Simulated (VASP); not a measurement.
Wanted: the native input for a VASP 6.6.1 run.

```yaml
Task: single point
Functional: r2SCAN
Potentials_or_basis: VASP PAW PBE potentials, release 64 (Mg_sv, O)
Cutoff: 920 eV
k_mesh: 8 × 8 × 8
Occupations: fermi-dirac, width 0.0005 eV
Spin: no spin polarisation
Dipole_correction: no
Further_INCAR_settings: ALGO = Normal; EDIFF = 1e-06; NBANDS = 15
```

The system is MgO.

```
CELL_PARAMETERS angstrom
0.00000 2.18705 2.18705
2.18705 0.00000 2.18705
2.18705 2.18705 0.00000
ATOMIC_POSITIONS crystal
Mg 0.00000 0.00000 0.00000
O 0.50000 0.50000 0.50000
```

One way to write it, as run:

POSCAR

```
MgO
1.0
    0.0000000000      2.1870500000      2.1870500000
    2.1870500000      0.0000000000      2.1870500000
    2.1870500000      2.1870500000      0.0000000000
Mg O
1 1
Direct
    0.0000000000      0.0000000000      0.0000000000
    0.5000000000      0.5000000000      0.5000000000
```

INCAR.step1

```
SYSTEM = MgO
  PREC = Accurate
  ENCUT = 920
  ISMEAR = -1
  SIGMA = 5E-4
  LREAL = .FALSE.
  LASPH = .TRUE.
  NELM = 120
  NBANDS = 15
  GGA = PE
  ALGO = Normal
  EDIFF = 1E-5
  LWAVE = .TRUE.
  LCHARG = .FALSE.
  GGA_COMPAT = .FALSE.
```

INCAR.step2

```
SYSTEM = MgO
  PREC = Accurate
  ENCUT = 920
  EDIFF = 1E-6
  ISMEAR = -1
  SIGMA = 5E-4
  LREAL = .FALSE.
  LASPH = .TRUE.
  NELM = 120
  ALGO = Normal
  ISIF = 2
  LWAVE = .FALSE.
  LCHARG = .FALSE.
  METAGGA = R2SCAN
  LMIXTAU = .TRUE.
  NBANDS = 15
  ISTART = 1
  GGA_COMPAT = .FALSE.
```

KPOINTS

```
regular mesh
0
G
  8 8 8
  0 0 0
```

Potentials or basis: VASP PAW PBE potentials, release 64 (Mg_sv, O).

The run is started by

```bash
$ cat potpaw_PBE.64/Mg_sv/POTCAR potpaw_PBE.64/O/POTCAR > POTCAR
$ cp INCAR.step1 INCAR
$ mpirun -np 1 vasp_std > vasp.out
$ cp INCAR.step2 INCAR
$ mpirun -np 1 vasp_std > vasp.out
```

Results of the run:

```yaml
Pressure: -15.2 GPa
Band_gap_on_the_k_mesh: 4.58 eV
```

Caveat: the cell stands under tension; the PAW data sets were made with another functional, which shifts forces and pressure a little.

Wall time 76 s on 1 thread of AMD EPYC 7R13 Processor (Zen 3) (shared host), peak memory 0.16 GiB.
